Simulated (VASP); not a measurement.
Here is a VASP 6.6.1 calculation.

INCAR

```
SYSTEM = ErO
ALGO = Normal
EDIFF = 1E-6
ENCUT = 600
GGA = PE
GGA_COMPAT = .FALSE.
ISIF = 2
ISMEAR = 0
ISPIN = 2
LASPH = .TRUE.
LCHARG = .FALSE.
LDAU = .TRUE.
LDAUJ = 0.5 0
LDAUL = 3 -1
LDAUPRINT = 1
LDAUTYPE = 1
LDAUU = 8 0
LMAXMIX = 6
LORBIT = 11
LREAL = .FALSE.
LWAVE = .FALSE.
MAGMOM = 3.06 -0.09
NBANDS = 25
NELM = 200
PREC = Accurate
SIGMA = 0.05
```

KPOINTS

```
k-points
0
G
  7 7 7
  0 0 0
```

POSCAR

```
ErO
1.0
    0.0000000000      2.5020698400      2.5020698400
    2.5020698400      0.0000000000      2.5020698400
    2.5020698400      2.5020698400      0.0000000000
Er O
1 1
Direct
    0.0000000000      0.0000000000      0.0000000000
    0.2500000000      0.2500000000      0.2500000000
```

Potentials or basis: VASP PAW PBE potentials, release 64 (Er, O).

Command:

```console
$ cat potpaw_PBE.64/Er/POTCAR potpaw_PBE.64/O/POTCAR > POTCAR
$ mpirun -np 1 vasp_std > vasp.out
```

(1) Estimate the site moments.

(2) Estimate the net moment.

(3) What does it give for the pressure?

## Answers

(1) Er +2.93; O -0.02 μB.

(2) 2.82 μB per cell.

(3) 18.8 GPa.

Caveat: the magnetic or orbital state may not be the lowest; the cell stands under pressure.

Timing: the PBE+U single point behind this (2 atoms in its input) took 2.4 min of wall time on one MPI rank of Intel Xeon 8481C. The host was shared with other jobs.
